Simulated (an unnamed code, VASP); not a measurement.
**Hf2N: VASP beside the unnamed code**

```
CELL_PARAMETERS angstrom
5.36940 0.06761 -0.01008
0.06761 5.34101 -0.02194
-0.00615 -0.01339 3.27972
ATOMIC_POSITIONS crystal
Hf 0.30514 0.31552 0.00229
Hf 0.71498 0.70473 0.99322
Hf 0.79143 0.20864 0.48451
Hf 0.20563 0.80248 0.50196
N 0.00258 0.00491 0.98263
N 0.50186 0.50260 0.52120
```

Change from the starting cell: all atoms moved at random (sigma 0.04 Å), cell strained at random (1 %).

Alike in both runs: task single point; functional PBEsol; k mesh 6 × 6 × 8; occupations gaussian, width 0.1 eV; no spin polarisation.

|  | VASP | unnamed code |
| --- | --- | --- |
| version | VASP 6.6.1 | unnamed code |
| potentials or method | VASP PAW PBE potentials, release 64 (Hf_pv, N), cutoff 520 eV | scalar-relativistic, plane waves, PAW |
| valence electrons in the cell | 50 | 114 |

VASP gave:

| Property | Result |
| --- | --- |
| gap on the k mesh at the Fermi level (eV) | none |
| pressure (GPa) | -7.2 |
| traceless stress, the component that is largest in VASP (GPa) | -3.31 |
| rms of the force components (eV/Å) | 0.504 |

Q: What did the unnamed code give for the same quantities?

A: gap on the k mesh at the Fermi level (eV): none; pressure (GPa): -6.2; traceless stress, the component that is largest in VASP (GPa): -3.32; rms of the force components (eV/Å): 0.512.

VASP's potentials were made for PBE, not for PBEsol. Atom by atom the forces differ by 0.011 eV/Å (rms over components). A gap of «none» marks a metal or a gap that the smearing closes. VASP's potentials hold 50 valence electrons a cell and the unnamed code's 114, so a difference there can come from the potentials and not from the codes.

Spin-orbit coupling is off throughout.

Time and hardware:

- unnamed code: 126 s of wall time on 1 thread of an Arm Neoverse V1, started by `dft run input.yaml --threads 1 --pin off --max-ram 2560MiB --backend cpu --events-out ev --progress --plain --runs-dir out`.

Each run was timed once on a shared host, so it is rough. A run may also have computed things that aren't shown. The unnamed code was a development build. These times show the scale of the cost.
